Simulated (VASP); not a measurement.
A run of VASP 6.6.1:

File INCAR:

```
SYSTEM = MgCd2SO2
  PREC = Accurate
  ENCUT = 600
  EDIFF = 1E-6
  ISMEAR = 0
  SIGMA = 0.1
  LREAL = .FALSE.
  LASPH = .TRUE.
  NELM = 60
  ALGO = Normal
  ISIF = 3
  LWAVE = .FALSE.
  LCHARG = .FALSE.
  GGA = PE
  IBRION = 2
  NSW = 100
  EDIFFG = -0.01
```

Contents of KPOINTS:

```
Automatic mesh
0
G
  12 12 4
  0 0 0
```

Contents of POSCAR:

```
MgCd2SO2
1.0
    3.5562874964      0.0000000000      0.0000000000
   -1.7781437482      3.0798353150      0.0000000000
    0.0000000000      0.0000000000      9.7804764713
Mg Cd S O
1 2 1 2
Direct
    0.0000000000      0.0000000000      0.0000000000
    0.3333333333      0.6666666667      0.6897903039
    0.6666666667      0.3333333333      0.3102096961
    0.0000000000      0.0000000000      0.5000000000
    0.0000000000      0.0000000000      0.8105901254
    0.0000000000      0.0000000000      0.1894098746
```

Potentials or basis: VASP PAW PBE potentials, release 64 (Mg, Cd, S, O).

Run with:

```bash
$ cat potpaw_PBE.64/Mg/POTCAR potpaw_PBE.64/Cd/POTCAR potpaw_PBE.64/S/POTCAR potpaw_PBE.64/O/POTCAR > POTCAR
$ mpirun -np 1 vasp_std > vasp.out
```

Hardware: 1 thread of Intel Xeon 8259CL (shared host).

How long does it take, and how much memory?

Run time: 24 min on 1 thread of Intel Xeon 8259CL (shared host), peak memory 0.44 GiB. Counts: scf iterations 49, k points 69, ion steps 7.
